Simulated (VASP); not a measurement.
Set up this calculation in VASP 6.6.1, as the native input.

```yaml
Task: single point
Functional: PBE
Potentials_or_basis: VASP PAW PBE potentials, release 64 (Sb, S)
Cutoff: 520 eV
k_mesh: 12 × 8 × 4
Occupations: gaussian, width 0.1 eV
Spin: no spin polarisation
Dipole_correction: no
Further_INCAR_settings: ALGO = Normal; EDIFF = 1e-06; NBANDS = 19
```

The structure of SbS lies in POSCAR:

```
SbS
1.0
    3.8500541056     -0.0073519360     -0.0277051904
    0.0410508891      5.0658753664     -0.0541959260
    0.2950046098      0.9974686021     10.0083841349
Sb S
2 2
Direct
    0.2646180567      0.7984986014      0.4238292008
    0.7353819433      0.2015013986      0.5761707992
    0.7331455754      0.4115409732      0.3597691838
    0.2668544246      0.5884590268      0.6402308162
```

This cell differs from its parent crystal: strained and its atoms moved.

The input as run:

INCAR

```
  PREC = Accurate
  ENCUT = 520
  EDIFF = 1E-6
  ISMEAR = 0
  SIGMA = 0.1
  LREAL = F
  LASPH = T
  NELM = 100
  ALGO = Normal
  ISIF = 2
  LWAVE = F
  LCHARG = T
  GGA = PE
  LELF = T
  LVHAR = T
  NBANDS = 19
```

KPOINTS

```
Automatic mesh
0
Gamma
  12 8 4
```

Potentials or basis: VASP PAW PBE potentials, release 64 (Sb, S).

Command:

```bash
$ cat potpaw_PBE.64/Sb/POTCAR potpaw_PBE.64/S/POTCAR > POTCAR
$ mpirun -np 1 vasp_std > vasp.out
```

It gave:

| Property | Result |
| --- | --- |
| Pressure | 1.2 GPa |
| Largest force | 0.940 eV/Å |
| Band gap on the k mesh | zero (band 11 reaches 2.24 eV, above the bottom of band 12 at -0.46 eV) |

Caveat: the cell differs from its parent crystal (strained and its atoms moved); spin-orbit coupling is left out, which moves the levels of the heavy elements.

Run time: 10 min on 1 thread of Intel(R) Xeon(R) Platinum 8259CL CPU @ 2.50GHz (Skylake/Cascade Lake), with other jobs on the host, peak memory 0.75 GiB.
